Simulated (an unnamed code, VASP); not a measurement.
# Al3InN4 in VASP and in the unnamed code

```xyz
8
Lattice="-3.2062 0.0000 0.0000 0.0000 5.5739 -0.0193 1.6031 -2.7691 -5.1975" Properties=species:S:1:pos:R:3 pbc="T T T"
In   -1.6031    0.9598   -2.5861
Al    0.0000    3.7094   -2.6303
Al    0.0000    1.8522    0.0582
Al   -1.6031    4.6425   -0.0616
N    -1.6031    0.9453   -0.4669
N     0.0000    3.6919   -0.6621
N    -1.6031   -1.0473   -3.2314
N     0.0000    2.0123   -3.3914
```

Alike in both runs: functional PBEsol; k mesh 10 × 6 × 10; occupations gaussian, width 0.02 eV; no spin polarisation.

The unnamed code relaxed the structure, and its values are those at the end. VASP's run is a single point on that final structure, the one shown.

|  | VASP | unnamed code |
| --- | --- | --- |
| version | VASP 6.6.1 | unnamed code |
| potentials or method | VASP PAW PBE potentials, release 64 (In_d, Al, N), cutoff 600 eV | scalar-relativistic, plane waves, PAW |
| valence electrons in the cell | 42 | 42 |

VASP gave:

| Quantity | Value |
| --- | --- |
| gap on the k mesh at the Fermi level (eV) | 2.21 |
| least direct gap on the mesh (eV) | 2.21 |
| pressure (GPa) | -0.1 |
| rms of the force components (eV/Å) | 0.005 |

Task: Estimate the unnamed code's values.

Result: gap on the k mesh at the Fermi level (eV): 2.21; least direct gap on the mesh (eV): 2.21; pressure (GPa): 0.0; rms of the force components (eV/Å): 0.000.

VASP's potentials were made for PBE, not for PBEsol. The functional is the same, so the differences come from potentials, cutoffs and numerics.

Time and hardware:

|  | VASP | unnamed code |
| --- | --- | --- |
| wall time | not given | 49 s |
| run on | 1 core | 4 threads |
| processor | Intel Xeon Platinum 8488C (Sapphire Rapids) | Arm Neoverse V2 |
| launch command | `mpirun -np 1 vasp_std > vasp.out` | `dft run input.yaml --threads 4 --pin off --max-ram 6144MiB --backend cpu --events-out ev --progress --plain --runs-dir out` |

Each run was timed once on a host shared with other jobs, which can slow it. The unnamed code's time covers its whole relaxation, of 5 steps. The unnamed code was a development build.
